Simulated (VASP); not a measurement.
Rb4O:

```xyz
5
Lattice="-5.6100 5.6100 1.8963 5.6100 -5.6100 1.8963 5.6100 5.6100 -1.8963" Properties=species:S:1:pos:R:3 pbc="T T T"
Rb    2.3470    0.0000    1.8963
Rb    0.0000    2.3470    1.8963
Rb    5.6100    3.2630    0.0000
Rb    3.2630    5.6100    0.0000
O     0.0000    0.0000    0.0000
```

The cell was generated, and may not be a known phase.

- Program: VASP 6.6.1
- Task: relaxation of cell and atoms
- Functional: PBE
- Potentials or basis: VASP PAW PBE potentials, release 64 (Rb_sv, O)
- Cutoff: 600 eV
- k mesh: 6 × 6 × 6
- Occupations: gaussian, width 0.1 eV
- Spin: no spin polarisation

At the start: pressure 0.3 GPa; volume 47.74 Å³/atom.

Problem. How do energy, volume and symmetry change on relaxing?

Solution. Over 9 steps the energy falls by 3.0 meV/atom and the volume is 50.74 Å³/atom (+6.3 %); space group I4/mmm (No. 139, to 0.1 Å) before and after.

Step by step:
| step | energy change (eV) | largest force (eV/Å) | pressure (GPa) | volume (Å³) |
| --- | --- | --- | --- | --- |
| 1 | 0.0000 | 0.0234 | 0.29 | 238.72 |
| 2 | -0.0044 | 0.0443 | 0.17 | 241.69 |
| 3 | -0.0075 | 0.0787 | -0.02 | 247.05 |
| 4 | -0.0090 | 0.0649 | -0.01 | 247.70 |
| 5 | -0.0118 | 0.0228 | 0.00 | 249.67 |
| 6 | -0.0097 | 0.0643 | 0.03 | 253.65 |
| 7 | -0.0123 | 0.0024 | 0.01 | 250.83 |
| 8 | -0.0136 | 0.0016 | 0.01 | 251.55 |
| 9 | -0.0150 | 0.0010 | 0.00 | 253.71 |

Final structure:
```yaml
crystal:
  lattice:
    - [-5.76231, 5.76231, 1.91023]
    - [5.76231, -5.76231, 1.91023]
    - [5.76231, 5.76231, -1.91023]
  atoms:
    - { symbol: Rb, position: [0.50000, 0.70434, 0.20434] }
    - { symbol: Rb, position: [0.70434, 0.50000, 0.20434] }
    - { symbol: Rb, position: [0.29566, 0.50000, 0.79566] }
    - { symbol: Rb, position: [0.50000, 0.29566, 0.79566] }
    - { symbol: O, position: [0.00000, 0.00000, 0.00000] }
```

The PBE cell relaxation behind this (5 atoms in its input) took 66 min of wall time on one MPI rank of Intel Xeon Platinum 8259CL (Skylake/Cascade Lake). The command was `mpirun -np 1 vasp_std > vasp.out`. The host was shared with other jobs.
